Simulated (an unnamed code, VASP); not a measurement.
KF5: VASP beside the unnamed code

```
K F
1.0
     5.05845    0.00000    0.00000
    -2.52923    4.38075    0.00000
     0.00000    0.00000    3.73826
K F
1 5
Direct
  0.00000 0.00000 0.00000
  0.33333 0.66667 0.00000
  0.66667 0.33333 0.00000
  0.50000 0.00000 0.50000
  0.50000 0.50000 0.50000
  0.00000 0.50000 0.50000
```

Alike in both runs: functional PBE; k mesh 6 × 6 × 4; occupations gaussian, width 0.1 eV; collinear spin.

The unnamed code relaxed the structure, and its values are those at the end. VASP's run is a single point on that final structure, the one shown.

```csv
,VASP,unnamed code
version,VASP 6.6.1,unnamed code
potentials or method,"VASP PAW PBE potentials, release 64 (K_sv, F), cutoff 520 eV","scalar-relativistic, plane waves, PAW"
valence electrons in the cell,44,44
```

The unnamed code gave:

```
gap on the k mesh at the Fermi level (eV)                     : none
pressure (GPa)                                                : 0.0
net moment per atom (μB)                                      : 0.67
size of the moment on the site where the two differ most (μB) : 0.81
```

Task: Estimate VASP's values.

Result: gap on the k mesh at the Fermi level (eV): none; pressure (GPa): -0.4; net moment per atom (μB): 0.67; size of the moment on the site where the two differ most (μB): 0.75.

Site moments also hang on the region over which each program counts them. A gap of «none» marks a metal or a gap that the smearing closes. With one functional, cell and mesh, what is left measures potentials, basis and numerics.

The k mesh is coarse, so the values compare programs but aren't converged.

Cost of the runs:

|  | VASP | unnamed code |
| --- | --- | --- |
| wall time | not given | 123 s |
| run on | 1 core | 1 thread |
| processor | AMD EPYC 7R13 (Zen 3) | Intel Xeon Platinum 8259CL (Skylake/Cascade Lake) |
| launch command | `mpirun -np 1 vasp_std > vasp.out` | `dft run input.yaml --threads 1 --pin off --max-ram 2560MiB --backend cpu --events-out ev --progress --plain --runs-dir out` |

Each run was timed once on a host shared with other jobs, which can slow it. The unnamed code's time covers its whole relaxation, of 9 steps. The unnamed code was a development build. These times show the scale of the cost.
